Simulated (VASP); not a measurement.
Write the native input for VASP 6.6.1 that does the following.

* Task: single point
* Functional: PBE
* Potentials or basis: VASP PAW PBE potentials, release 64 (Ta_pv, Ru_pv)
* Cutoff: 520 eV
* k mesh: 14 × 8 × 6
* Occupations: gaussian, width 0.1 eV
* Spin: no spin polarisation
* Dipole correction: no
* Further INCAR settings: ALGO = Fast; EDIFF = 1e-06; NBANDS = 45

The structure of Ta2Ru lies in POSCAR:

```
Ta2Ru
1.0
    2.8523658919     -0.0135153499      0.0039682824
    1.0202226794      5.3796917175     -0.0022745521
    0.9693167717      1.3560665856      6.5420294767
Ta Ru
4 2
Direct
    0.5833461009      0.5831642143      0.6714285681
    0.0766905277      0.0783899548      0.6849782302
    0.4166538991      0.4168357857      0.3285714319
    0.9233094723      0.9216100452      0.3150217698
    0.2899232367      0.2633790632      0.0008044961
    0.7100767633      0.7366209368      0.9991955039
```

These files were run (other wordings do the same):

INCAR

```
  PREC = Accurate
  ENCUT = 520
  EDIFF = 1E-6
  ISMEAR = 0
  SIGMA = 0.1
  LREAL = F
  LASPH = T
  NELM = 80
  ALGO = Fast
  ISIF = 2
  LWAVE = F
  LCHARG = T
  GGA = PE
  LELF = T
  LVHAR = T
  NBANDS = 45
```

KPOINTS

```
regular mesh
0
Gamma
  14 8 6
```

Potentials or basis: VASP PAW PBE potentials, release 64 (Ta_pv, Ru_pv).

Run with:

```sh
$ cat potpaw_PBE.64/Ta_pv/POTCAR potpaw_PBE.64/Ru_pv/POTCAR > POTCAR
$ mpirun -np 1 vasp_std > vasp.out
```

Results of the run:

The pressure is 0.1 GPa, the largest force is 0.009 eV/Å and the band gap on the k mesh is zero (bands 36 and 37 overlap by 1.38 eV).

Caveat: spin-orbit coupling is left out, which moves the levels of the heavy elements.

It took 56 min on 1 thread of Oxide Virtual Turin-like Processor, on a shared host, peak memory 1.1 GiB.
